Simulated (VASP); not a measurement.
## CoO: single point with PBE+U

Crystal: CoO.

```
Co O
1.0
    -1.55668    1.55668    2.17527
     1.55668   -1.55668    2.17527
     1.55668    1.55668   -2.17527
Co O
1 1
Direct
  0.00000 0.00000 0.00000
  0.50000 0.50000 0.00000
```

* Program: VASP 6.6.1
* Task: single point
* Functional: PBE
* Potentials or basis: VASP PAW PBE potentials, release 64 (Co_sv, O)
* Cutoff: 700 eV
* k mesh: 12 × 12 × 12
* Occupations: gaussian, width 0.02 eV
* Spin: no spin polarisation
* Hubbard terms: Co d U = 3.32 eV
* Dipole correction: no
* Further INCAR settings: ALGO = Normal; EDIFF = 1e-06; NBANDS = 18

```json
{
  "Pressure": "-28.0 GPa",
  "Band gap on the k mesh": "zero (an odd number of electrons rules out a gap without spin polarisation)"
}
```

Stress tensor (GPa, compression positive):
```
-27.58   0.00   0.00
  0.00 -27.58   0.00
  0.00   0.00 -28.96
```

Levels at points of the mesh, in eV from the Fermi level:
```csv
k point,band 8,band 9,band 10,band 11,band 12,band 13,band 14,band 15,band 16,band 17
"(0.00, 0.00, 0.00)",-3.18,-2.75,-2.75,-2.63,-0.76,-0.70,0.62,16.40,17.26,17.26
"(0.50, 0.00, 0.00)",-4.98,-1.94,-1.93,-1.62,1.38,1.50,4.86,8.54,12.89,13.14
"(0.50, 0.50, 0.00)",-4.19,-3.50,-1.82,-1.77,-0.36,-0.08,5.63,9.08,11.28,14.82
"(0.50, 0.50, 0.50)",-4.27,-3.43,-1.83,-1.83,-0.37,-0.04,5.65,9.22,11.16,14.76
```

Eigenvalues of the final occupation matrices:
```
    site  spin  trace               eigenvalues
site 1 d     1   3.42  0.32 0.37 0.91 0.91 0.91
site 1 d     2   3.42  0.32 0.37 0.91 0.91 0.91
```

Wall time 87 s on 1 thread of Intel(R) Xeon(R) Platinum 8488C (Sapphire Rapids), with other jobs on the host, peak memory 0.22 GiB.

Caveat: the cell stands under tension; an odd number of electrons without spin polarisation forces a metal; a magnetic or distorted state may lie lower; the run has no spin polarisation; U without spin polarisation on a metal has little footing. Spin polarisation is off, so any magnetic state and its effect on volume and gap are missing.
